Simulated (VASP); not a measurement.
# Sc (P6_3/mmc) in VASP: notebook

The runs below take Sc through single point, relaxation of cell and atoms, with r2SCAN.

Everything below comes from runs of VASP 6.6.1. Logs are shortened: lines on timing, memory, paths and dates and some standing lists are left out, and cuts for length are marked.

**1. The cell of the first run**

It takes space group P6_3/mmc (No. 194, hexagonal). The conventional cell has a = 3.327 Å, b = 3.327 Å, c = 5.203 Å, α = 90.00°, β = 90.00°, γ = 120.00°. Within 4.3 Å of Sc (site symmetry -6m2) lie 12 Sc at 3.23 to 3.33 Å.

**2. Single point, r2SCAN**

The input, POSCAR:

```
Sc
1.0
    3.3271752740      0.0000000000      0.0000000000
   -1.6635876370      2.8814183101      0.0000000000
    0.0000000000      0.0000000000      5.2027830087
Sc
2
Direct
    0.3333333333      0.6666666667      0.2500000000
    0.6666666667      0.3333333333      0.7500000000
```

The input, INCAR.step1:

```
ALGO = Normal
EDIFF = 1E-4
ENCUT = 520
GGA = PE
ISMEAR = 1
LASPH = True
LCHARG = False
LREAL = False
LWAVE = True
NBANDS = 18
NELM = 80
PREC = Accurate
SIGMA = 0.05
```

The input, INCAR.step2:

```
ALGO = Normal
EDIFF = 1E-7
ENCUT = 520
ISIF = 2
ISMEAR = 1
ISTART = 1
LASPH = True
LCHARG = False
LMIXTAU = True
LREAL = False
LWAVE = False
METAGGA = R2SCAN
NBANDS = 18
NELM = 80
PREC = Accurate
SIGMA = 0.05
```

The input, KPOINTS:

```
k-points
0
Gamma
  9 9 5
```

Potentials or basis: VASP PAW PBE potentials, release 64 (Sc_sv).

Run with:

```bash
> cat potpaw_PBE.64/Sc_sv/POTCAR > POTCAR
> cp INCAR.step1 INCAR
> mpirun -np 1 vasp_std > vasp.out
> cp INCAR.step2 INCAR
> mpirun -np 1 vasp_std > vasp.out
```

OUTCAR:

```text
EDIFF = 1E-7
   ENCUT = 520
   ISIF = 2
   ISMEAR = 1
   ISTART = 1
   LASPH = True
   LREAL = False
   METAGGA = R2SCAN
   NELM = 80
   PREC = Accurate

 ion  position               nearest neighbor table
   1  0.333  0.667  0.250-   2 3.23   2 3.23   2 3.23   2 3.23   2 3.23   2 3.23
   2  0.667  0.333  0.750-   1 3.23   1 3.23   1 3.23   1 3.23   1 3.23   1 3.23

  LATTYP: Found a hexagonal cell.
 ALAT       =     3.3271752740
 C/A-ratio  =     1.5637237537

  Lattice vectors:

 A1 = (   3.3271752740,   0.0000000000,   0.0000000000)
 A2 = (  -1.6635876370,   2.8814183101,   0.0000000000)
 A3 = (   0.0000000000,   0.0000000000,   5.2027830087)

Analysis of symmetry for initial positions (statically):
=====================================================================
 Subroutine PRICEL returns:
 Original cell was already a primitive cell.

 Routine SETGRP: Setting up the symmetry group for a
 hexagonal supercell.

 Subroutine GETGRP returns: Found 24 space group operations
 (whereof 12 operations were pure point group operations)
 out of a pool of 24 trial point group operations.

The static configuration has the point symmetry D_3d.
 The point group associated with its full space group is D_6h.

Analysis of symmetry for dynamics (positions and initial velocities):
=====================================================================
 Subroutine PRICEL returns:
 Original cell was already a primitive cell.

 Routine SETGRP: Setting up the symmetry group for a
 hexagonal supercell.

 Subroutine GETGRP returns: Found 24 space group operations
 (whereof 12 operations were pure point group operations)
 out of a pool of 24 trial point group operations.

The dynamic configuration has the point symmetry D_3d.
 The point group associated with its full space group is D_6h.

 Subroutine INISYM returns: Found 24 space group operations
 (whereof 12 operations are pure point group operations),
 and found     1 'primitive' translations

----------------------------------------------------------------------------------------

                                     Primitive cell

  volume of cell :      49.8790

  direct lattice vectors                    reciprocal lattice vectors
     3.327175274  0.000000000  0.000000000     0.300555251  0.173525655  0.000000000
    -1.663587637  2.881418310  0.000000000     0.000000000  0.347051310  0.000000000
     0.000000000  0.000000000  5.202783009     0.000000000  0.000000000  0.192204825

  length of vectors
     3.327175274  3.327175274  5.202783009     0.347051310  0.347051310  0.192204825

  position of ions in fractional coordinates (direct lattice)
     0.333333333  0.666666667  0.250000000
     0.666666667  0.333333333  0.750000000

  ion indices of the primitive-cell ions
   primitive index   ion index
                 1           1
                 2           2

----------------------------------------------------------------------------------------

 KPOINTS: k-points

Automatic generation of k-mesh.
 Grid dimensions read from file:
 generate k-points for:    9    9    5

 Generating k-lattice:

  Cartesian coordinates                     Fractional coordinates (reciprocal lattice)
     0.033395028  0.019280628  0.000000000     0.111111111  0.000000000  0.000000000
     0.000000000  0.038561257  0.000000000     0.000000000  0.111111111  0.000000000
     0.000000000  0.000000000  0.038440965     0.000000000  0.000000000  0.200000000

  Length of vectors
     0.038561257  0.038561257  0.038440965

  Shift w.r.t. Gamma in fractional coordinates (k-lattice)
     0.000000000  0.000000000  0.000000000

 Subroutine IBZKPT returns following result:
 ===========================================

 Found     36 irreducible k-points:

 Following reciprocal coordinates:
            Coordinates               Weight
  0.000000  0.000000  0.000000      1.000000
  0.111111  0.000000  0.000000      6.000000
  0.222222  0.000000  0.000000      6.000000
  0.333333  0.000000  0.000000      6.000000
  0.444444  0.000000  0.000000      6.000000
  0.111111  0.111111  0.000000      6.000000
[... 16 lines left out ...]
  0.333333  0.222222  0.200000     24.000000
  0.333333  0.333333  0.200000      4.000000
 [... further k-points ...]
   k-points           NKPTS =     36   k-points in BZ     NKDIM =     36   number of bands    NBANDS=     18
   number of dos      NEDOS =    301   number of ions     NIONS =      2
   total plane-waves  NPLWV =  31360
   dimension x,y,z NGX =    28 NGY =   28 NGZ =   40
   dimension x,y,z NGXF=    56 NGYF=   56 NGZF=   80
   ions per type =               2
   NGX,Y,Z   is equivalent  to a cutoff of  13.99, 13.99, 12.78 a.u.
   NGXF,Y,Z  is equivalent  to a cutoff of  27.98, 27.98, 25.56 a.u.
 SYSTEM =  unknown system
   PREC   = accura    normal or accurate (medium, high low for compatibility)
   ISTART =      1    job   : 0-new  1-cont  2-samecut
   ICHARG =      0    charge: 1-file 2-atom 10-const
   ISPIN  =      1    spin polarized calculation?
   LNONCOLLINEAR =      F non collinear calculations
   LSORBIT =      F    spin-orbit coupling
   LASPH  =      T    aspherical Exc in radial PAW
   ENCUT  =  520.0 eV  38.22 Ry    6.18 a.u.   6.19  6.19  9.67*2*pi/ulx,y,z
   NELM   =     80;   NELMIN=  2; NELMDL=  0     # of ELM steps
   EDIFF  = 0.1E-06   stopping-criterion for ELM
   LREAL  =      F    real-space projection
   EDIFFG = 0.1E-05   stopping-criterion for IOM
   NSW    =      0    number of steps for IOM
   IBRION =     -1    ionic relax: 0-MD 1-quasi-New 2-CG
   NFREE  =      0    steps in history (QN), initial steepest desc. (CG)
   ISIF   =      2    stress and relaxation
   ISYM   =      2    0-nonsym 1-usesym 2-fastsym
   POTIM  = 0.5000    time-step for ionic-motion
   TEBEG  =    0.0;   TEEND  =   0.0 temperature during run
   PSTRESS=    0.0 pullay stress
   NELECT =      22.0000    total number of electrons
   NUPDOWN=      -1.0000    fix difference up-down
   EMIN   =  10.00;   EMAX   =-10.00  energy-range for DOS
   EFERMI =   0.00;   METHOD = LEGACY
   ISMEAR =     1;   SIGMA  =   0.05  broadening in eV -4-tet -1-fermi 0-gaus
   EFERMI_NEDOS =   21; number of points for ismear=-14 and -15
   IALGO  =     38    algorithm
   IMIX   =      4    mixing-type and parameters
     AMIX     =   0.40;   BMIX     =  1.00
     AMIX_MAG =   1.60;   BMIX_MAG =  1.00
  volume/ion in A,a.u.               =      24.94       168.30
  Fermi-wavevector in a.u.,A,eV,Ry     =   1.246168  2.354915 21.128949  1.552934
  Thomas-Fermi vector in A             =   2.380357
   LORBIT       =      0    0 simple, 1 ext, 2 COOP (PROOUT), +10 PAW based schemes
   METAGGA = R2SCAN    functional components
   LHFCALC =     F    Hartree Fock is set to
   AEXX    =    0.0000 exact exchange contribution
   IVDW    =     0    specifies the selected vdW correction
   LEPSILON=     F    determine dielectric tensor
   LRPA    =     F    only Hartree local field effects (RPA)
 non-spin polarized calculation
 Methfessel and Paxton  Order N= 1 SIGMA  =   0.05
  energy-cutoff  :      520.00
  volume of cell :       49.88
 maximum number of plane-waves:      1375
 NGX is ok and might be reduce to    28
   NGX = 13   NGY = 13   NGZ = 19

 number of electron      21.9999996 magnetization

 Free energy of the ion-electron system (eV)
  ---------------------------------------------------
  ext. energy  EPLUGINS =         0.00000000
  ---------------------------------------------------
  free energy    TOTEN  =       -22.71134852 eV

  energy without entropy =      -22.71152528  energy(sigma->0) =      -22.71140744

 E-fermi :   3.6465     XC(G=0): -10.5569

 val. band max:        3.6292866427   @ k =   0.4444   0.1111   0.4000
 cond. band min:       3.6549102300   @ k =   0.4444   0.1111   0.4000
 fundamental gap:      0.0256235873
 Fermi energy:         3.6464799185

 k-point     1 :       0.0000    0.0000    0.0000
  band No.  band energies     occupation
      1     -47.9126      2.00000
      2     -47.8431      2.00000
      3     -25.7671      2.00000
      4     -25.4203      2.00000
      5     -25.4203      2.00000
      6     -25.3561      2.00000
[... 10 lines left out ...]
     17       6.2167      0.00000
     18       6.2167      0.00000

 k-point     2 :       0.1111    0.0000    0.0000
  band No.  band energies     occupation
      1     -47.9069      2.00000
      2     -47.8411      2.00000
      3     -25.7511      2.00000
      4     -25.4509      2.00000
      5     -25.4308      2.00000
      6     -25.3880      2.00000
[... 10 lines left out ...]
     17       6.0520      0.00000
     18       6.0846      0.00000

 k-point     3 :       0.2222    0.0000    0.0000
  band No.  band energies     occupation
      1     -47.8920      2.00000
      2     -47.8368      2.00000
      3     -25.7069      2.00000
      4     -25.5292      2.00000
      5     -25.4662      2.00000
      6     -25.4561      2.00000
[... 10 lines left out ...]
     17       6.4212      0.00000
     18       6.5658      0.00000

 k-point     4 :       0.3333    0.0000    0.0000
  band No.  band energies     occupation
      1     -47.8734      2.00000
      2     -47.8335      2.00000
      3     -25.6466      2.00000
      4     -25.6198      2.00000
      5     -25.5512      2.00000
      6     -25.4835      2.00000
[... 375 lines left out ...]
      4     -25.6218      2.00000
      5     -25.5262      2.00000
      6     -25.5161      2.00000
[... 10 lines left out ...]
     17       7.3658      0.00000
     18       7.5895      0.00000

 k-point    23 :       0.3333    0.2222    0.2000
  band No.  band energies     occupation
      1     -47.8494      2.00000
      2     -47.8367      2.00000
      3     -25.6685      2.00000
      4     -25.6303      2.00000
      5     -25.5692      2.00000
      6     -25.4981      2.00000
[... 10 lines left out ...]
     17       7.3845      0.00000
     18       7.8023      0.00000

 k-point    24 :       0.3333    0.3333    0.2000
  band No.  band energies     occupation
      1     -47.8412      2.00000
      2     -47.8412      2.00000
      3     -25.6256      2.00000
      4     -25.6237      2.00000
      5     -25.6237      2.00000
      6     -25.5107      2.00000
[... 10 lines left out ...]
     17       7.5117      0.00000
     18       7.5118      0.00000

 [... further k-points ...]

------------------------ aborting loop because EDIFF is reached ----------------------------------------

  FORCE on cell =-STRESS in cart. coord.  units (eV):
  Direction    XX          YY          ZZ          XY          YZ          ZX
  --------------------------------------------------------------------------------------
  -------------------------------------------------------------------------------------
  Total        0.0602139      0.0602139      0.0971672      0.0000000      0.0000000      0.0000000
  in kB        1.9341468      1.9341468      3.1211357      0.0000000      0.0000000      0.0000000
  external PRESSURE =       2.3298098 kB  Pullay stress =       0.0000000 kB

 VOLUME and BASIS-vectors are now :
 -----------------------------------------------------------------------------
  energy-cutoff  :      520.00
  volume of cell :       49.88
      direct lattice vectors                 reciprocal lattice vectors
     3.327175274  0.000000000  0.000000000     0.300555251  0.173525655  0.000000000
    -1.663587637  2.881418310  0.000000000     0.000000000  0.347051310  0.000000000
     0.000000000  0.000000000  5.202783009     0.000000000  0.000000000  0.192204825

 POSITION                                       TOTAL-FORCE (eV/Angst)
 -----------------------------------------------------------------------------------
     -0.00000      1.92095      1.30070         0.000000     -0.000000      0.000000
      1.66359      0.96047      3.90209        -0.000000      0.000000      0.000000
 -----------------------------------------------------------------------------------
    total drift:                               -0.000000      0.000000     -0.000000

  FREE ENERGIE OF THE ION-ELECTRON SYSTEM (eV)
  ---------------------------------------------------
  free  energy   TOTEN  =       -22.7113485203 eV

  energy  without entropy=      -22.7115252812  energy(sigma->0) =      -22.71140744
```

Wall time 69 s (1 thread of Intel Xeon 6975P-C (Granite Rapids), shared host); peak memory 0.19 GiB.

What came out:

* Free energy: -22.7113 eV
* Pressure: 0.2 GPa
* Band gap on the k mesh: zero (bands 11 and 12 overlap by 1.28 eV)

Caveat: the PAW data sets were made with another functional, which shifts forces and pressure a little.

**3. Relaxation of cell and atoms, r2SCAN**

This run uses another cell than the first one, of 25.00 Å³/atom.

The input, POSCAR:

```
Sc
1.0
    3.3090000000      0.0000000000      0.0000000000
   -1.6545000000      2.8656780611      0.0000000000
    0.0000000000      0.0000000000      5.2733000000
Sc
2
Direct
    0.3333330000      0.6666670000      0.2500000000
    0.6666670000      0.3333330000      0.7500000000
```

The input, INCAR.step1:

```
SYSTEM = Sc
PREC = Accurate
ENCUT = 600
ISMEAR = 1
SIGMA = 0.05
LREAL = .FALSE.
LASPH = .TRUE.
NELM = 80
GGA = PE
ALGO = Normal
EDIFF = 1E-4
LWAVE = .TRUE.
LCHARG = .FALSE.
```

The input, INCAR.step2:

```
SYSTEM = Sc
PREC = Accurate
ENCUT = 600
EDIFF = 1E-6
ISMEAR = 1
SIGMA = 0.05
LREAL = .FALSE.
LASPH = .TRUE.
NELM = 80
ALGO = Normal
ISIF = 3
LWAVE = .FALSE.
LCHARG = .FALSE.
METAGGA = R2SCAN
LMIXTAU = .TRUE.
IBRION = 2
NSW = 80
EDIFFG = -0.03
ISTART = 1
```

The input, KPOINTS:

```
regular mesh
0
G
  9 9 5
  0 0 0
```

Potentials or basis: VASP PAW PBE potentials, release 64 (Sc_sv).

Run with:

```bash
> cat potpaw_PBE.64/Sc_sv/POTCAR > POTCAR
> cp INCAR.step1 INCAR
> mpirun -np 1 vasp_std > vasp.out
> cp INCAR.step2 INCAR
> mpirun -np 1 vasp_std > vasp.out
```

It took 2.2 min on 1 thread of Intel Xeon 6975P-C (Granite Rapids), shared host; peak memory 0.21 GiB.

The run converged. Its results:

* Free energy: -22.7120 eV
* Relaxed volume: 25.08 Å³/atom
* Relaxed cell: a = 3.331 Å, b = 3.331 Å, c = 5.218 Å, α = 90.00°, β = 90.00°, γ = 120.00°
* Space group after relaxing (to 0.1 Å): P6_3/mmc (No. 194)
* Energy gained by relaxing: 1.9 meV/atom
* Ionic steps: 3
* Pressure after relaxing: -0.1 GPa
* Band gap on the k mesh: zero (bands 11 and 12 overlap by 1.26 eV)

The path:
```tsv
step	energy change (eV)	largest force (eV/Å)	pressure (GPa)	volume (Å³)
1	0.0000	0.0000	0.12	50.00
2	-0.0036	0.0000	-0.03	50.14
3	-0.0037	0.0000	-0.05	50.16
```

Final structure:
```
Sc
1.0
     3.33148    0.00000    0.00000
    -1.66574    2.88515    0.00000
     0.00000    0.00000    5.21827
Sc
2
Direct
  0.33333 0.66667 0.25000
  0.66667 0.33333 0.75000
```

Levels at points of the mesh, in eV from the Fermi level:
```
           k point  band 8  band 9  band 10  band 11  band 12  band 13  band 14  band 15
(0.00, 0.00, 0.00)  -29.00   -5.46    -1.68     0.39     1.79     1.79     2.03     2.25
```

Caveat: the PAW data sets were made with another functional, which shifts forces and pressure a little. Zero-point motion and thermal expansion aren't in these numbers.

The gap in the log of VASP goes by the Fermi energy; the results here count the filled bands.